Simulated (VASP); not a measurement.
# TiB2 (P6/mmm) in VASP: notebook

Runs on TiB2. Level: PBE. Tasks: single point, relaxation of cell and atoms.

All numbers are computed with VASP 6.6.1; they aren't measurements. Logs are shortened: lines on timing, memory, paths and dates and some standing lists are left out, and cuts for length are marked.

### Step 1. The cell of the first run

The structure is hexagonal, space group P6/mmm (No. 191). Conventional cell: a = 3.080 Å, b = 3.080 Å, c = 3.440 Å, α = 90.00°, β = 90.00°, γ = 120.00°. Within 3.3 Å of Ti (site symmetry 6/mmm) lie 12 B at 2.47 Å and 6 Ti at 3.08 Å. Within 2.5 Å of B (site symmetry -6m2) lie 3 B at 1.78 Å and 6 Ti at 2.47 Å.

### Step 2. Single point, PBE

File INCAR:

```
SYSTEM = TiB2
PREC     = Accurate       ! precision mode
ENCUT    = 500            ! plane-wave cutoff, eV
EDIFF    = 1E-6           ! SCF threshold, eV
ISMEAR   = 0              ! smearing method
SIGMA    = 0.1            ! smearing width, eV
LREAL    = .False.        ! projectors in reciprocal space
LASPH    = .True.         ! aspherical terms in the spheres
NELM     = 120            ! most SCF steps
ALGO     = Normal         ! electronic algorithm
ISIF     = 2              ! what is computed and relaxed
LWAVE    = .False.        ! write WAVECAR
LCHARG   = .True.         ! write CHGCAR
GGA      = PE             ! functional
LELF     = .True.         ! ELF
LVHAR    = .True.       
NBANDS   = 16             ! bands
GGA_COMPAT= .False.
```

File KPOINTS:

```
Automatic mesh
0
Gamma
  6 6 6
  0 0 0
```

File POSCAR:

```
TiB2
1.0
    3.0795141415      0.0000000000      0.0000000000
   -1.5397570708      2.6669374779      0.0000000000
    0.0000000000      0.0000000000      3.4404160239
Ti B
1 2
Direct
    0.0000000000      0.0000000000      0.0000000000
    0.3333333333      0.6666666667      0.5000000000
    0.6666666667      0.3333333333      0.5000000000
```

Potentials or basis: VASP PAW PBE potentials, release 64 (Ti_sv, B).

The run is started by

```sh
$ cat potpaw_PBE.64/Ti_sv/POTCAR potpaw_PBE.64/B/POTCAR > POTCAR
$ mpirun -np 1 vasp_std > vasp.out
```

OUTCAR:

```text
SYSTEM = TiB2
   PREC = Accurate
   ENCUT = 500
   EDIFF = 1E-6
   ISMEAR = 0
   LREAL = .False.
   LASPH = .True.
   NELM = 120
   ISIF = 2
   GGA = PE

 ion  position               nearest neighbor table
   1  0.000  0.000  0.000-   2 2.47   3 2.47   2 2.47   3 2.47   3 2.47   3 2.47   2 2.47   2 2.47
                             3 2.47   3 2.47   2 2.47   2 2.47
   2  0.333  0.667  0.500-   3 1.78   3 1.78   3 1.78   1 2.47   1 2.47   1 2.47   1 2.47   1 2.47
                             1 2.47
   3  0.667  0.333  0.500-   2 1.78   2 1.78   2 1.78   1 2.47   1 2.47   1 2.47   1 2.47   1 2.47
                             1 2.47

  LATTYP: Found a hexagonal cell.
 ALAT       =     3.0795141415
 C/A-ratio  =     1.1171944228

  Lattice vectors:

 A1 = (   3.0795141415,   0.0000000000,   0.0000000000)
 A2 = (  -1.5397570708,   2.6669374779,   0.0000000000)
 A3 = (   0.0000000000,   0.0000000000,   3.4404160239)

Analysis of symmetry for initial positions (statically):
=====================================================================
 Subroutine PRICEL returns:
 Original cell was already a primitive cell.

 Routine SETGRP: Setting up the symmetry group for a
 hexagonal supercell.

 Subroutine GETGRP returns: Found 24 space group operations
 (whereof 24 operations were pure point group operations)
 out of a pool of 24 trial point group operations.

The static configuration has the point symmetry D_6h.

Analysis of symmetry for dynamics (positions and initial velocities):
=====================================================================
 Subroutine PRICEL returns:
 Original cell was already a primitive cell.

 Routine SETGRP: Setting up the symmetry group for a
 hexagonal supercell.

 Subroutine GETGRP returns: Found 24 space group operations
 (whereof 24 operations were pure point group operations)
 out of a pool of 24 trial point group operations.

The dynamic configuration has the point symmetry D_6h.

 Subroutine INISYM returns: Found 24 space group operations
 (whereof 24 operations are pure point group operations),
 and found     1 'primitive' translations

----------------------------------------------------------------------------------------

                                     Primitive cell

  volume of cell :      28.2557

  direct lattice vectors                    reciprocal lattice vectors
     3.079514141  0.000000000  0.000000000     0.324726549  0.187480961  0.000000000
    -1.539757071  2.666937478  0.000000000     0.000000000  0.374961921  0.000000000
     0.000000000  0.000000000  3.440416024     0.000000000  0.000000000  0.290662523

  length of vectors
     3.079514141  3.079514142  3.440416024     0.374961921  0.374961921  0.290662523

  position of ions in fractional coordinates (direct lattice)
     0.000000000  0.000000000  0.000000000
     0.333333333  0.666666667  0.500000000
     0.666666667  0.333333333  0.500000000

  ion indices of the primitive-cell ions
   primitive index   ion index
                 1           1
                 2           2
                 3           3

----------------------------------------------------------------------------------------

 KPOINTS: Automatic mesh

Automatic generation of k-mesh.
 Grid dimensions read from file:
 generate k-points for:    6    6    6

 Generating k-lattice:

  Cartesian coordinates                     Fractional coordinates (reciprocal lattice)
     0.054121092  0.031246827  0.000000000     0.166666667  0.000000000  0.000000000
     0.000000000  0.062493654  0.000000000     0.000000000  0.166666667  0.000000000
     0.000000000  0.000000000  0.048443754     0.000000000  0.000000000  0.166666667

  Length of vectors
     0.062493654  0.062493654  0.048443754

  Shift w.r.t. Gamma in fractional coordinates (k-lattice)
     0.000000000  0.000000000  0.000000000

 Subroutine IBZKPT returns following result:
 ===========================================

 Found     28 irreducible k-points:

 Following reciprocal coordinates:
            Coordinates               Weight
  0.000000  0.000000  0.000000      1.000000
  0.166667  0.000000  0.000000      6.000000
  0.333333  0.000000  0.000000      6.000000
  0.500000  0.000000  0.000000      3.000000
  0.166667  0.166667  0.000000      6.000000
  0.333333  0.166667  0.000000     12.000000
[... 16 lines left out ...]
  0.166667  0.000000  0.500000      6.000000
  0.333333  0.000000  0.500000      6.000000
 [... further k-points ...]
   k-points           NKPTS =     28   k-points in BZ     NKDIM =     28   number of bands    NBANDS=     16
   number of dos      NEDOS =    301   number of ions     NIONS =      3
   total plane-waves  NPLWV =  16128
   dimension x,y,z NGX =    24 NGY =   24 NGZ =   28
   dimension x,y,z NGXF=    48 NGYF=   48 NGZF=   56
   ions per type =               1   2
   NGX,Y,Z   is equivalent  to a cutoff of  12.96, 12.96, 13.53 a.u.
   NGXF,Y,Z  is equivalent  to a cutoff of  25.91, 25.91, 27.06 a.u.
 SYSTEM =  TiB2
   PREC   = accura    normal or accurate (medium, high low for compatibility)
   ISTART =      0    job   : 0-new  1-cont  2-samecut
   ICHARG =      2    charge: 1-file 2-atom 10-const
   ISPIN  =      1    spin polarized calculation?
   LNONCOLLINEAR =      F non collinear calculations
   LSORBIT =      F    spin-orbit coupling
   LASPH  =      T    aspherical Exc in radial PAW
   ENCUT  =  500.0 eV  36.75 Ry    6.06 a.u.   5.61  5.61  6.27*2*pi/ulx,y,z
   NELM   =    120;   NELMIN=  2; NELMDL= -5     # of ELM steps
   EDIFF  = 0.1E-05   stopping-criterion for ELM
   LREAL  =      F    real-space projection
   EDIFFG = 0.1E-04   stopping-criterion for IOM
   NSW    =      0    number of steps for IOM
   IBRION =     -1    ionic relax: 0-MD 1-quasi-New 2-CG
   NFREE  =      0    steps in history (QN), initial steepest desc. (CG)
   ISIF   =      2    stress and relaxation
   ISYM   =      2    0-nonsym 1-usesym 2-fastsym
   POTIM  = 0.5000    time-step for ionic-motion
   TEBEG  =    0.0;   TEEND  =   0.0 temperature during run
   PSTRESS=    0.0 pullay stress
   NELECT =      18.0000    total number of electrons
   NUPDOWN=      -1.0000    fix difference up-down
   EMIN   =  10.00;   EMAX   =-10.00  energy-range for DOS
   EFERMI =   0.00;   METHOD = LEGACY
   ISMEAR =     0;   SIGMA  =   0.10  broadening in eV -4-tet -1-fermi 0-gaus
   EFERMI_NEDOS =   21; number of points for ismear=-14 and -15
   IALGO  =     38    algorithm
   IMIX   =      4    mixing-type and parameters
     AMIX     =   0.40;   BMIX     =  1.00
     AMIX_MAG =   1.60;   BMIX_MAG =  1.00
  volume/ion in A,a.u.               =       9.42        63.56
  Fermi-wavevector in a.u.,A,eV,Ry     =   1.408630  2.661925 26.997212  1.984239
  Thomas-Fermi vector in A             =   2.530768
   LORBIT       =      0    0 simple, 1 ext, 2 COOP (PROOUT), +10 PAW based schemes
   GGA     = PE    functional components
   LHFCALC =     F    Hartree Fock is set to
   AEXX    =    0.0000 exact exchange contribution
   IVDW    =     0    specifies the selected vdW correction
   LEPSILON=     F    determine dielectric tensor
   LRPA    =     F    only Hartree local field effects (RPA)
 non-spin polarized calculation
 Gauss-broadening in eV      SIGMA  =   0.10
  energy-cutoff  :      500.00
  volume of cell :       28.26
 maximum number of plane-waves:       733
 NGX is ok and might be reduce to    24

 number of electron      17.9999997 magnetization

 Free energy of the ion-electron system (eV)
  ---------------------------------------------------
  ext. energy  EPLUGINS =         0.00000000
  ---------------------------------------------------
  free energy    TOTEN  =       -24.18986359 eV

  energy without entropy =      -24.18129190  energy(sigma->0) =      -24.18557774

 E-fermi :   8.7157     XC(G=0): -12.2990

 val. band max:        8.6747221343   @ k =   0.1667   0.1667   0.1667
 cond. band min:       8.7424780226   @ k =   0.1667   0.1667   0.1667
 fundamental gap:      0.0677558882
 Fermi energy:         8.7157187776

 k-point     1 :       0.0000    0.0000    0.0000
  band No.  band energies     occupation
      1     -48.2858      2.00000
      2     -24.6601      2.00000
      3     -24.3135      2.00000
      4     -24.3135      2.00000
      5      -4.0549      2.00000
      6       6.2046      2.00000
[... 8 lines left out ...]
     15      14.7136      0.00000
     16      15.8006      0.00000

 k-point     2 :       0.1667    0.0000    0.0000
  band No.  band energies     occupation
      1     -48.2753      2.00000
      2     -24.6466      2.00000
      3     -24.3952      2.00000
      4     -24.3323      2.00000
      5      -3.5538      2.00000
      6       5.4490      2.00000
[... 8 lines left out ...]
     15      16.6946      0.00000
     16      16.7495      0.00000

 k-point     3 :       0.3333    0.0000    0.0000
  band No.  band energies     occupation
      1     -48.2542      2.00000
      2     -24.6194      2.00000
      3     -24.5555      2.00000
      4     -24.3696      2.00000
      5      -2.1295      2.00000
      6       2.7245      2.00000
[... 8 lines left out ...]
     15      15.3501      0.00000
     16      16.8688      0.00000

 k-point     4 :       0.5000    0.0000    0.0000
  band No.  band energies     occupation
      1     -48.2436      2.00000
      2     -24.6343      2.00000
      3     -24.6058      2.00000
      4     -24.3882      2.00000
      5      -0.0073      2.00000
      6       0.0899      2.00000
[... 8 lines left out ...]
     15      15.4992      0.00000
     16      16.2176      0.00000
[... 324 lines left out ...]
 k-point    22 :       0.0000    0.0000    0.5000
  band No.  band energies     occupation
      1     -48.2797      2.00000
      2     -24.7614      2.00000
      3     -24.3061      2.00000
      4     -24.3061      2.00000
      5      -2.5647      2.00000
      6       1.7007      2.00000
[... 8 lines left out ...]
     15      17.9592      0.00000
     16      18.2119      0.00000

 k-point    23 :       0.1667    0.0000    0.5000
  band No.  band energies     occupation
      1     -48.2692      2.00000
      2     -24.7444      2.00000
      3     -24.3856      2.00000
      4     -24.3241      2.00000
      5      -2.2592      2.00000
      6       2.3343      2.00000
[... 8 lines left out ...]
     15      16.9548      0.00000
     16      18.9696      0.00000

 k-point    24 :       0.3333    0.0000    0.5000
  band No.  band energies     occupation
      1     -48.2483      2.00000
      2     -24.7103      2.00000
      3     -24.5420      2.00000
      4     -24.3602      2.00000
      5      -1.3530      2.00000
      6       3.2100      2.00000
[... 8 lines left out ...]
     15      15.1284      0.00000
     16      21.0580      0.00000

 [... further k-points ...]

------------------------ aborting loop because EDIFF is reached ----------------------------------------

  FORCE on cell =-STRESS in cart. coord.  units (eV):
  Direction    XX          YY          ZZ          XY          YZ          ZX
  --------------------------------------------------------------------------------------
  -------------------------------------------------------------------------------------
  Total       -2.4121498     -2.4121498     -4.7165682      0.0000000     -0.0000000      0.0000000
  in kB     -136.7756711   -136.7756711   -267.4426694      0.0000000     -0.0000000      0.0000000
  external PRESSURE =    -180.3313372 kB  Pullay stress =       0.0000000 kB

 VOLUME and BASIS-vectors are now :
 -----------------------------------------------------------------------------
  energy-cutoff  :      500.00
  volume of cell :       28.26
      direct lattice vectors                 reciprocal lattice vectors
     3.079514141  0.000000000  0.000000000     0.324726549  0.187480961  0.000000000
    -1.539757071  2.666937478  0.000000000     0.000000000  0.374961921  0.000000000
     0.000000000  0.000000000  3.440416024     0.000000000  0.000000000  0.290662523

 POSITION                                       TOTAL-FORCE (eV/Angst)
 -----------------------------------------------------------------------------------
      0.00000      0.00000      0.00000        -0.000000      0.000000      0.000000
     -0.00000      1.77796      1.72021         0.000000     -0.000000      0.000000
      1.53976      0.88898      1.72021        -0.000000      0.000000      0.000000
 -----------------------------------------------------------------------------------
    total drift:                               -0.000000      0.000000     -0.000000

  FREE ENERGIE OF THE ION-ELECTRON SYSTEM (eV)
  ---------------------------------------------------
  free  energy   TOTEN  =       -24.1898635856 eV

  energy  without entropy=      -24.1812919020  energy(sigma->0) =      -24.18557774
```

Run time: 19 s. Hardware: 1 thread of Intel Xeon Platinum 8259CL at 2.50GHz (Skylake/Cascade Lake), shared host; peak memory 0.14 GiB.

What came out:

```yaml
Free_energy: -24.1899 eV
Pressure: -18.0 GPa
Band_gap_on_the_k_mesh: zero (bands 9 and 10 overlap by 0.60 eV)
```

Caveat: the k points lie up to 0.39 Å⁻¹ apart, too coarse for converged energies and pressures of a metal.

[end of part 1 of 2]

The gap in the log of VASP goes by the Fermi energy; the results here count the filled bands.